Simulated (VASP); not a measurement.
Input of a VASP 6.6.1 run:

INCAR

```
SYSTEM = K3HF4
  PREC = Accurate
  ENCUT = 600
  EDIFF = 1E-6
  ISMEAR = 0
  SIGMA = 0.15
  LREAL = .False.
  LASPH = .True.
  NELM = 120
  ALGO = Normal
  ISIF = 2
  LWAVE = .False.
  LCHARG = .False.
  GGA = PE
  NBANDS = 38
  GGA_COMPAT = .False.
```

File KPOINTS:

```
regular mesh
0
Gamma
  2 2 2
  0 0 0
```

The input POSCAR:

```
K3HF4
1.0
    5.2475898570      0.0000000000      0.0000000000
    0.0000000000      5.2475898570      0.0000000000
    0.0000000000      0.0000000000      5.2475898570
K H F
3 1 4
Direct
    0.0000000000      0.5000000000      0.5000000000
    0.5000000000      0.5000000000      0.0000000000
    0.5000000000      0.0000000000      0.5000000000
    0.0000000000      0.0000000000      0.0000000000
    0.8198764669      0.8198764669      0.1801235331
    0.8198764669      0.1801235331      0.8198764669
    0.1801235331      0.8198764669      0.8198764669
    0.1801235331      0.1801235331      0.1801235331
```

Potentials or basis: VASP PAW PBE potentials, release 64 (K_sv, H, F).

Run with:

```console
$ cat potpaw_PBE.64/K_sv/POTCAR potpaw_PBE.64/H/POTCAR potpaw_PBE.64/F/POTCAR > POTCAR
$ mpirun -np 1 vasp_std > vasp.out
```

Estimate the largest force.

0.048 eV/Å.

Predict the band gap on the k mesh.

3.79 eV.

What does it give for the pressure?

-0.3 GPa.

Forces on the atoms (eV/Å):
```
K    0.000  0.000  0.000
K    0.000  0.000  0.000
K    0.000  0.000  0.000
H    0.000  0.000  0.000
F    0.027  0.027 -0.027
F    0.027 -0.027  0.027
F   -0.027  0.027  0.027
F   -0.027 -0.027 -0.027
```

Caveat: the k points lie up to 0.60 Å⁻¹ apart.

The PBE single point behind this (8 atoms in its input) took 44 s of wall time on one MPI rank of Intel Xeon (Emerald Rapids). The host was shared with other jobs.
